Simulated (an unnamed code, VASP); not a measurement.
# GaF: VASP beside the unnamed code

```
Ga F
1.0
     0.00000    2.84624    2.84624
     2.84624    0.00000    2.84624
     2.84624    2.84624    0.00000
Ga F
1 1
Cartesian
  1.4231 1.4231 1.4231
  0.0000 0.0000 0.0000
```

Alike in both runs: functional r2SCANh; k mesh 4 × 4 × 4; occupations fermi-dirac, width 0.05 eV; no spin polarisation.

|  | VASP | unnamed code |
| --- | --- | --- |
| version | VASP 6.6.1 | unnamed code |
| potentials or method | VASP PAW PBE potentials, release 64 (Ga_d, F) | unnamed-code PAW |
| plane-wave cutoff (eV) | 520 | 500 |
| valence electrons in the cell | 20 | 20 |
| task | single point | band structure |

The unnamed code gave:

| Property | Result |
| --- | --- |
| gap on the k mesh at the Fermi level (eV) | 3.03 |
| least direct gap on the mesh (eV) | 3.04 |
| pressure (GPa) | -1.3 |

Task: Estimate VASP's values.

Result: gap on the k mesh at the Fermi level (eV): 3.05; least direct gap on the mesh (eV): 3.06; pressure (GPa): -1.4.

VASP's potentials were made for PBE, not for r2SCANh.

The k mesh is coarse, so the values compare programs but aren't converged.

Cost of the runs:

|  | VASP | unnamed code |
| --- | --- | --- |
| wall time | not given | 28 s |
| run on | 1 core | 2 threads |
| processor | Intel Xeon Platinum 8488C (Sapphire Rapids) | AMD EPYC 7R13 (Zen 3) |
| GPUs | none | 1 NVIDIA H100 GPU |
| launch command | `mpirun -np 1 vasp_std > vasp.out` | not recorded |

Each run was timed once on a host shared with other jobs, which can slow it. A time includes anything else that the run computed. The unnamed code was a development build. These times show the scale of the cost.
